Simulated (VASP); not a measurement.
Crystal: MoW2C4.

```
CELL_PARAMETERS angstrom
-2.51280 2.51280 4.82234
2.51280 -2.51280 4.82234
2.51280 2.51280 -4.82234
ATOMIC_POSITIONS crystal
Mo 0.50000 0.50000 0.00000
W 0.81217 0.81217 0.00000
W 0.18783 0.18783 0.00000
C 0.50000 0.50000 0.50000
C 0.00000 0.00000 0.50000
C 0.50000 0.00000 0.00000
C 0.00000 0.50000 0.00000
```

The cell was generated, and may not be a known phase.

```yaml
Program: VASP 6.6.1
Task: relaxation of cell and atoms
Functional: PBE
Potentials_or_basis: VASP PAW PBE potentials, release 64 (Mo_sv, W_sv, C)
Cutoff: 600 eV
k_mesh: 5 × 5 × 5
Occupations: gaussian, width 0.2 eV
Spin: no spin polarisation
```

At the start: pressure 14.3 GPa; volume 17.40 Å³/atom.

Task: Where does the relaxation end?

Result: Over 13 steps the energy falls by 705.6 meV/atom and the volume is 14.99 Å³/atom (-13.9 %); space group I4/mmm (No. 139, to 0.1 Å) before and after.

The path:
| step | energy change (eV) | largest force (eV/Å) | pressure (GPa) | volume (Å³) |
| --- | --- | --- | --- | --- |
| 1 | 0.0000 | 9.7077 | 14.33 | 121.80 |
| 2 | 1.7695 | 6.4462 | -30.16 | 149.99 |
| 3 | -2.4397 | 1.9581 | -15.57 | 132.82 |
| 4 | -4.6255 | 2.0023 | -7.12 | 110.63 |
| 5 | -4.6337 | 1.4277 | -8.11 | 111.74 |
| 6 | -4.2794 | 5.5374 | 15.80 | 100.78 |
| 7 | -4.8143 | 0.9311 | -0.71 | 107.50 |
| 8 | -4.8890 | 0.1872 | 0.46 | 105.66 |
| 9 | -4.9057 | 0.4143 | 1.36 | 104.38 |
| 10 | -4.9384 | 0.2054 | 0.35 | 104.76 |
| 11 | -4.9384 | 0.1928 | 0.37 | 104.76 |
| 12 | -4.9362 | 0.3327 | -1.07 | 105.26 |
| 13 | -4.9391 | 0.0199 | -0.10 | 104.92 |

Final structure:
```
Mo W C
1.0
    -2.44783    2.44783    4.37762
     2.44783   -2.44783    4.37762
     2.44783    2.44783   -4.37762
Mo W C
1 2 4
Direct
  0.50000 0.50000 0.00000
  0.85435 0.85435 0.00000
  0.14565 0.14565 0.00000
  0.50000 0.50000 0.50000
  0.00000 0.00000 0.50000
  0.50000 0.00000 0.00000
  0.00000 0.50000 0.00000
```

Cost: the PBE cell relaxation behind this (7 atoms in its input) took 36 min on one MPI rank of virtual AMD Turin. Launch command: `mpirun -np 1 vasp_std > vasp.out`. The host was shared with other jobs.
